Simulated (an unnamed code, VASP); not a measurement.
**ScPtCl4: VASP beside the unnamed code**

```
CELL_PARAMETERS angstrom
4.42369 0.00000 0.00000
0.00000 4.42369 0.00000
0.00000 0.00000 6.25604
ATOMIC_POSITIONS crystal
Sc 0.50000 0.50000 0.50000
Pt 0.00000 0.00000 0.00000
Cl 0.50000 0.00000 0.25000
Cl 0.00000 0.50000 0.75000
Cl 0.50000 0.00000 0.75000
Cl 0.00000 0.50000 0.25000
```

Alike in both runs: task single point; functional PBE; k mesh 4 × 4 × 4; occupations gaussian, width 0.1 eV; no spin polarisation.

|  | VASP | unnamed code |
| --- | --- | --- |
| version | VASP 6.6.1 | unnamed code |
| potentials or method | VASP PAW PBE potentials, release 64 (Sc_sv, Pt, Cl) | scalar-relativistic, plane waves, PAW |
| plane-wave cutoff (eV) | 520 | 420 |
| valence electrons in the cell | 49 | 57 |

The unnamed code gave:

- gap on the k mesh at the Fermi level (eV): none
- pressure (GPa): 3.0
- traceless stress, the component that is largest in VASP (GPa): 0.73
- rms of the force components (eV/Å): 0.206

Question: Which values does VASP return?

Answer: gap on the k mesh at the Fermi level (eV): none; pressure (GPa): 3.0; traceless stress, the component that is largest in VASP (GPa): 0.72; rms of the force components (eV/Å): 0.200.

Atom by atom the forces differ by 0.006 eV/Å (rms over components). A gap of «none» marks a metal or a gap that the smearing closes. VASP's potentials hold 49 valence electrons a cell and the unnamed code's 57, so a difference there can come from the potentials and not from the codes.

Spin-orbit coupling is off throughout.

Run times:

- unnamed code: 6.6 s of wall time on 1 thread of an Arm Neoverse V1, started by `dft run input.yaml --threads 1 --pin off --max-ram 2048MiB --backend cpu --events-out ev --progress --plain --runs-dir out`.

Each run was timed once on a shared host, so it is rough. A time includes anything else that the run computed. The unnamed code was a development build. These times show the scale of the cost.
